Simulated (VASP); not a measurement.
# ZnInGaO4 (R3m) in VASP: single point with PBEsol

Aim: the single point of ZnInGaO4 with PBEsol.

Everything below comes from runs of VASP 6.6.1. Logs are shortened: lines on timing, memory, paths and dates and some standing lists are left out, and cuts for length are marked.

## 1. The cell of the first run

The structure is trigonal, space group R3m (No. 160). The conventional cell has a = 3.347 Å, b = 3.347 Å, c = 26.014 Å, α = 90.00°, β = 90.00°, γ = 120.00°. Within 2.6 Å of Zn (site symmetry 3m) lie 5 O at 1.99 to 2.54 Å. Within 2.9 Å of In (site symmetry 3m) lie 6 O at 2.21 Å. Within 2.6 Å of Ga (site symmetry 3m) lie 5 O at 1.93 to 1.99 Å. O (site symmetry 3m) has 1 Zn at 1.99 Å and 3 In at 2.21 Å within 2.6 Å. O (site symmetry 3m) has 1 Ga at 1.97 Å and 3 In at 2.21 Å within 2.6 Å. O (site symmetry 3m) has 3 Ga at 1.93 Å and 1 Zn at 2.54 Å within 2.6 Å. O (site symmetry 3m) has 1 Ga at 1.99 Å and 3 Zn at 2.01 Å within 2.6 Å.

## 2. Single point, PBEsol (12.02 Å³/atom)

Contents of INCAR:

```
SYSTEM = ZnInGaO4
  PREC = Accurate
  ENCUT = 520
  EDIFF = 1E-7
  ISMEAR = 0
  SIGMA = 0.02
  LREAL = .FALSE.
  LASPH = .TRUE.
  NELM = 80
  ALGO = Normal
  ISIF = 2
  LWAVE = .FALSE.
  LCHARG = .FALSE.
  GGA = PS
  NBANDS = 40
```

Contents of KPOINTS:

```
Automatic mesh
0
G
  12 12 12
  0 0 0
```

Contents of POSCAR:

```
ZnInGaO4
1.0
    1.6735440051      0.9662210818      8.6712871417
   -1.6735440051      0.9662210818      8.6712871417
    0.0000000000     -1.9324421637      8.6712871417
Zn In Ga O
1 1 1 4
Direct
    0.2186921295      0.2186921295      0.2186921295
    0.0030612629      0.0030612629      0.0030612629
    0.7870542568      0.7870542568      0.7870542568
    0.2952807648      0.2952807648      0.2952807648
    0.7112048740      0.7112048740      0.7112048740
    0.1211983003      0.1211983003      0.1211983003
    0.8635094117      0.8635094117      0.8635094117
```

Potentials or basis: VASP PAW PBE potentials, release 64 (Zn, In_d, Ga_d, O).

Run with:

```
$ cat potpaw_PBE.64/Zn/POTCAR potpaw_PBE.64/In_d/POTCAR potpaw_PBE.64/Ga_d/POTCAR potpaw_PBE.64/O/POTCAR > POTCAR
$ mpirun -np 1 vasp_std > vasp.out
```

OUTCAR:

```text
SYSTEM = ZnInGaO4
   PREC = Accurate
   ENCUT = 520
   EDIFF = 1E-7
   ISMEAR = 0
   LREAL = .FALSE.
   LASPH = .TRUE.
   NELM = 80
   ISIF = 2
   GGA = PS

 ion  position               nearest neighbor table
   1  0.219  0.219  0.219-   4 1.99   7 2.01   7 2.01   7 2.01
   2  0.003  0.003  0.003-   4 2.21   4 2.21   4 2.21   5 2.21   5 2.21   5 2.21
   3  0.787  0.787  0.787-   6 1.93   6 1.93   6 1.93   5 1.97   7 1.99
   4  0.295  0.295  0.295-   1 1.99   2 2.21   2 2.21   2 2.21
   5  0.711  0.711  0.711-   3 1.97   2 2.21   2 2.21   2 2.21
   6  0.121  0.121  0.121-   3 1.93   3 1.93   3 1.93
   7  0.864  0.864  0.864-   3 1.99   1 2.01   1 2.01   1 2.01

  LATTYP: Found a trigonal (rhomboedric) cell.
 ALAT       =     8.8840054823
 COS(alpha) =     0.9290280672

  Lattice vectors:

 A1 = (   1.6735440051,   0.9662210818,   8.6712871417)
 A2 = (  -1.6735440051,   0.9662210818,   8.6712871417)
 A3 = (   0.0000000000,  -1.9324421637,   8.6712871417)

Analysis of symmetry for initial positions (statically):
=====================================================================
 Subroutine PRICEL returns:
 Original cell was already a primitive cell.

 Routine SETGRP: Setting up the symmetry group for a
 trigonal (rhombohedral) supercell.

 Subroutine GETGRP returns: Found  6 space group operations
 (whereof  6 operations were pure point group operations)
 out of a pool of 12 trial point group operations.

The static configuration has the point symmetry C_3v.

Analysis of symmetry for dynamics (positions and initial velocities):
=====================================================================
 Subroutine PRICEL returns:
 Original cell was already a primitive cell.

 Routine SETGRP: Setting up the symmetry group for a
 trigonal (rhombohedral) supercell.

 Subroutine GETGRP returns: Found  6 space group operations
 (whereof  6 operations were pure point group operations)
 out of a pool of 12 trial point group operations.

The dynamic configuration has the point symmetry C_3v.

 Subroutine INISYM returns: Found  6 space group operations
 (whereof  6 operations are pure point group operations),
 and found     1 'primitive' translations

----------------------------------------------------------------------------------------

                                     Primitive cell

  volume of cell :      84.1295

  direct lattice vectors                    reciprocal lattice vectors
     1.673544005  0.966221082  8.671287142     0.298767166  0.172493304  0.038441044
    -1.673544005  0.966221082  8.671287142    -0.298767166  0.172493304  0.038441044
     0.000000000 -1.932442164  8.671287142     0.000000000 -0.344986608  0.038441044

  length of vectors
     8.884005482  8.884005482  8.884005482     0.347121698  0.347121698  0.347121698

  position of ions in fractional coordinates (direct lattice)
     0.218692129  0.218692129  0.218692129
     0.003061263  0.003061263  0.003061263
     0.787054257  0.787054257  0.787054257
     0.295280765  0.295280765  0.295280765
     0.711204874  0.711204874  0.711204874
     0.121198300  0.121198300  0.121198300
     0.863509412  0.863509412  0.863509412

  ion indices of the primitive-cell ions
   primitive index   ion index
                 1           1
                 2           2
                 3           3
                 4           4
                 5           5
                 6           6
                 7           7

----------------------------------------------------------------------------------------

 KPOINTS: Automatic mesh

Automatic generation of k-mesh.
 Grid dimensions read from file:
 generate k-points for:   12   12   12

 Generating k-lattice:

  Cartesian coordinates                     Fractional coordinates (reciprocal lattice)
     0.024897264  0.014374442  0.003203420     0.083333333  0.000000000 -0.000000000
    -0.024897264  0.014374442  0.003203420     0.000000000  0.083333333 -0.000000000
     0.000000000 -0.028748884  0.003203420    -0.000000000 -0.000000000  0.083333333

  Length of vectors
     0.028926808  0.028926808  0.028926808

  Shift w.r.t. Gamma in fractional coordinates (k-lattice)
     0.000000000  0.000000000  0.000000000

 Subroutine IBZKPT returns following result:
 ===========================================

 Found    189 irreducible k-points:

 Following reciprocal coordinates:
            Coordinates               Weight
  0.000000  0.000000  0.000000      1.000000
  0.083333  0.000000 -0.000000      6.000000
  0.166667 -0.000000  0.000000      6.000000
  0.250000  0.000000  0.000000      6.000000
  0.333333  0.000000  0.000000      6.000000
  0.416667 -0.000000 -0.000000      6.000000
[... 16 lines left out ...]
  0.500000  0.166667  0.000000     12.000000
 -0.416667  0.166667  0.000000     12.000000
 [... further k-points ...]
   k-points           NKPTS =    189   k-points in BZ     NKDIM =    189   number of bands    NBANDS=     40
   number of dos      NEDOS =    301   number of ions     NIONS =      7
   total plane-waves  NPLWV = 343000
   dimension x,y,z NGX =    70 NGY =   70 NGZ =   70
   dimension x,y,z NGXF=   140 NGYF=  140 NGZF=  140
   ions per type =               1   1   1   4
   NGX,Y,Z   is equivalent  to a cutoff of  13.10, 13.10, 13.10 a.u.
   NGXF,Y,Z  is equivalent  to a cutoff of  26.20, 26.20, 26.20 a.u.
 SYSTEM =  ZnInGaO4
   PREC   = accura    normal or accurate (medium, high low for compatibility)
   ISTART =      0    job   : 0-new  1-cont  2-samecut
   ICHARG =      2    charge: 1-file 2-atom 10-const
   ISPIN  =      1    spin polarized calculation?
   LNONCOLLINEAR =      F non collinear calculations
   LSORBIT =      F    spin-orbit coupling
   LASPH  =      T    aspherical Exc in radial PAW
   ENCUT  =  520.0 eV  38.22 Ry    6.18 a.u.  16.52 16.52 16.52*2*pi/ulx,y,z
   NELM   =     80;   NELMIN=  2; NELMDL= -5     # of ELM steps
   EDIFF  = 0.1E-06   stopping-criterion for ELM
   LREAL  =      F    real-space projection
   EDIFFG = 0.1E-05   stopping-criterion for IOM
   NSW    =      0    number of steps for IOM
   IBRION =     -1    ionic relax: 0-MD 1-quasi-New 2-CG
   NFREE  =      0    steps in history (QN), initial steepest desc. (CG)
   ISIF   =      2    stress and relaxation
   ISYM   =      2    0-nonsym 1-usesym 2-fastsym
   POTIM  = 0.5000    time-step for ionic-motion
   TEBEG  =    0.0;   TEEND  =   0.0 temperature during run
   PSTRESS=    0.0 pullay stress
   NELECT =      62.0000    total number of electrons
   NUPDOWN=      -1.0000    fix difference up-down
   EMIN   =  10.00;   EMAX   =-10.00  energy-range for DOS
   EFERMI =   0.00;   METHOD = LEGACY
   ISMEAR =     0;   SIGMA  =   0.02  broadening in eV -4-tet -1-fermi 0-gaus
   EFERMI_NEDOS =   21; number of points for ismear=-14 and -15
   IALGO  =     38    algorithm
   IMIX   =      4    mixing-type and parameters
     AMIX     =   0.40;   BMIX     =  1.00
     AMIX_MAG =   1.60;   BMIX_MAG =  1.00
  volume/ion in A,a.u.               =      12.02        81.10
  Fermi-wavevector in a.u.,A,eV,Ry     =   1.478731  2.794397 29.751125  2.186646
  Thomas-Fermi vector in A             =   2.592976
   LORBIT       =      0    0 simple, 1 ext, 2 COOP (PROOUT), +10 PAW based schemes
   GGA     = PS    functional components
   LHFCALC =     F    Hartree Fock is set to
   AEXX    =    0.0000 exact exchange contribution
   IVDW    =     0    specifies the selected vdW correction
   LEPSILON=     F    determine dielectric tensor
   LRPA    =     F    only Hartree local field effects (RPA)
 non-spin polarized calculation
 Gauss-broadening in eV      SIGMA  =   0.02
  energy-cutoff  :      520.00
  volume of cell :       84.13
 maximum number of plane-waves:      2289
 NGX is ok and might be reduce to    70

 number of electron      62.0000006 magnetization

 Free energy of the ion-electron system (eV)
  ---------------------------------------------------
  ext. energy  EPLUGINS =         0.00000000
  ---------------------------------------------------
  free energy    TOTEN  =       -40.59729169 eV

  energy without entropy =      -40.59729169  energy(sigma->0) =      -40.59729169

 E-fermi :   3.6359     XC(G=0): -11.3526

 val. band max:        3.5409463381   @ k =   0.0000   0.0000   0.0000
 cond. band min:       4.5866580707   @ k =   0.0000   0.0000   0.0000
 fundamental gap:      1.0457117326
 Fermi energy:         3.6359231215

 k-point     1 :       0.0000    0.0000    0.0000
  band No.  band energies     occupation
      1     -14.9582      2.00000
      2     -14.0435      2.00000
      3     -13.4592      2.00000
      4     -13.0124      2.00000
      5      -9.7439      2.00000
      6      -9.7439      2.00000
[... 32 lines left out ...]
     39      15.5460      0.00000
     40      15.5460      0.00000

 k-point     2 :       0.0833    0.0000   -0.0000
  band No.  band energies     occupation
      1     -14.9144      2.00000
      2     -14.0056      2.00000
      3     -13.4424      2.00000
      4     -13.0446      2.00000
      5      -9.7323      2.00000
      6      -9.7289      2.00000
[... 32 lines left out ...]
     39      15.0739      0.00000
     40      15.6575      0.00000

 k-point     3 :       0.1667   -0.0000    0.0000
  band No.  band energies     occupation
      1     -14.7918      2.00000
      2     -13.9023      2.00000
      3     -13.3998      2.00000
      4     -13.1242      2.00000
      5      -9.6936      2.00000
      6      -9.6875      2.00000
[... 32 lines left out ...]
     39      14.5636      0.00000
     40      15.0353      0.00000

 k-point     4 :       0.2500    0.0000    0.0000
  band No.  band energies     occupation
      1     -14.6166      2.00000
      2     -13.7686      2.00000
      3     -13.3582      2.00000
      4     -13.1990      2.00000
      5      -9.6295      2.00000
      6      -9.6205      2.00000
[... 32 lines left out ...]
     39      14.8067      0.00000
     40      14.9540      0.00000
[... 772 lines left out ...]
     39      14.5208      0.00000
     40      14.6040      0.00000

 k-point    23 :       0.5000    0.1667    0.0000
  band No.  band energies     occupation
      1     -14.2247      2.00000
      2     -13.6411      2.00000
      3     -13.3177      2.00000
      4     -13.1657      2.00000
      5      -9.5364      2.00000
      6      -9.4301      2.00000
[... 32 lines left out ...]
     39      14.2977      0.00000
     40      14.4255      0.00000

 k-point    24 :      -0.4167    0.1667    0.0000
  band No.  band energies     occupation
      1     -14.1720      2.00000
      2     -13.6582      2.00000
      3     -13.2932      2.00000
      4     -13.1525      2.00000
      5      -9.5171      2.00000
      6      -9.4340      2.00000
[... 32 lines left out ...]
     39      14.1858      0.00000
     40      14.4299      0.00000

 [... further k-points ...]

------------------------ aborting loop because EDIFF is reached ----------------------------------------

  FORCE on cell =-STRESS in cart. coord.  units (eV):
  Direction    XX          YY          ZZ          XY          YZ          ZX
  --------------------------------------------------------------------------------------
  -------------------------------------------------------------------------------------
  Total       -2.2152170     -2.2152170     -2.1763774      0.0000000      0.0000000      0.0000000
  in kB      -42.1869753    -42.1869753    -41.4473081      0.0000000      0.0000000      0.0000000
  external PRESSURE =     -41.9404196 kB  Pullay stress =       0.0000000 kB

 VOLUME and BASIS-vectors are now :
 -----------------------------------------------------------------------------
  energy-cutoff  :      520.00
  volume of cell :       84.13
      direct lattice vectors                 reciprocal lattice vectors
     1.673544005  0.966221082  8.671287142     0.298767166  0.172493304  0.038441044
    -1.673544005  0.966221082  8.671287142    -0.298767166  0.172493304  0.038441044
     0.000000000 -1.932442164  8.671287142     0.000000000 -0.344986608  0.038441044

 POSITION                                       TOTAL-FORCE (eV/Angst)
 -----------------------------------------------------------------------------------
      0.00000     -0.00000      5.68903         0.000000     -0.000000      0.001094
      0.00000     -0.00000      0.07964         0.000000      0.000000     -0.005182
      0.00000     -0.00000     20.47432         0.000000     -0.000000      0.000164
      0.00000     -0.00000      7.68139         0.000000     -0.000000      0.015275
      0.00000     -0.00000     18.50119         0.000000     -0.000000      0.014899
      0.00000     -0.00000      3.15284         0.000000      0.000000     -0.007961
      0.00000     -0.00000     22.46321         0.000000      0.000000     -0.018289
 -----------------------------------------------------------------------------------
    total drift:                                0.000000      0.000000     -0.000133

  FREE ENERGIE OF THE ION-ELECTRON SYSTEM (eV)
  ---------------------------------------------------
  free  energy   TOTEN  =       -40.5972916944 eV

  energy  without entropy=      -40.5972916944  energy(sigma->0) =      -40.59729169
```

It took 55 min on 1 thread of Intel Xeon 6975P-C (Granite Rapids), shared host; peak memory 1.1 GiB.

Results:

| Quantity | Value |
| --- | --- |
| Free energy | -40.5973 eV |
| Pressure | -4.2 GPa |
| Largest force | 0.018 eV/Å |
| Band gap on the k mesh | 1.05 eV |

Forces in eV/Å, atoms in the order of the input:
```
Zn   0.000  0.000  0.001
In   0.000  0.000 -0.005
Ga   0.000  0.000  0.000
O    0.000  0.000  0.015
O    0.000  0.000  0.015
O    0.000  0.000 -0.008
O    0.000  0.000 -0.018
```

Caveat: the cell stands under tension; the PAW data sets were made with another functional, which shifts forces and pressure a little; spin-orbit coupling is left out, which moves the levels of the heavy elements. A k mesh can miss the band edges.
